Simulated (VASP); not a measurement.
Crystal: Te2Mo.

```
Mo Te
1.0
     3.54213    0.00000    0.00000
    -1.77107    3.06758    0.00000
     0.00000    0.00000   14.17667
Mo Te
2 4
Direct
  0.33333 0.66667 0.25000
  0.66667 0.33333 0.75000
  0.66667 0.33333 0.37658
  0.66667 0.33333 0.12342
  0.33333 0.66667 0.87658
  0.33333 0.66667 0.62342
```

Base run:

```yaml
Program: VASP 6.6.1
Functional: r2SCAN
Potentials_or_basis: VASP PAW PBE potentials, release 64 (Mo_sv, Te)
Cutoff: 520 eV
k_mesh: 12 × 12 × 2
Occupations: gaussian, width 0.01 eV
Spin: no spin polarisation
```

Its results: band gap on the k mesh 0.93 eV (least direct gap 1.09 eV); pressure 1.3 GPa; largest force 0.008 eV/Å.

Task: The run is repeated on the same cell with these changes: functional from r2SCAN to PBE; further incar settings from ALGO = Normal; EDIFF = 1e-06; NBANDS = 35 to ALGO = Normal; EDIFF = 1e-07; NBANDS = 35. What comes out?

Result: Band gap on the k mesh 0.82 eV (least direct gap 1.00 eV); pressure 1.9 GPa; largest force 0.213 eV/Å.

Caveats: spin-orbit coupling is left out, which moves the levels of the heavy elements; the PAW data sets were made with another functional, which shifts forces and pressure a little (at least some runs); this functional lacks dispersion, which binds layers or chains, so the pressure and a relaxed spacing across them are unreliable (at least some runs).

A k mesh can miss the band edges.

Wall time of the runs with 6 atoms in the input: PBE single point, 3.7 min; r2SCAN single point, 14 min. They ran on one MPI rank of Intel Xeon Platinum 8488C (Sapphire Rapids). Launch command: `mpirun -np 1 vasp_std > vasp.out`. This isn't a like-for-like benchmark. The hosts were shared, so the times are rough.
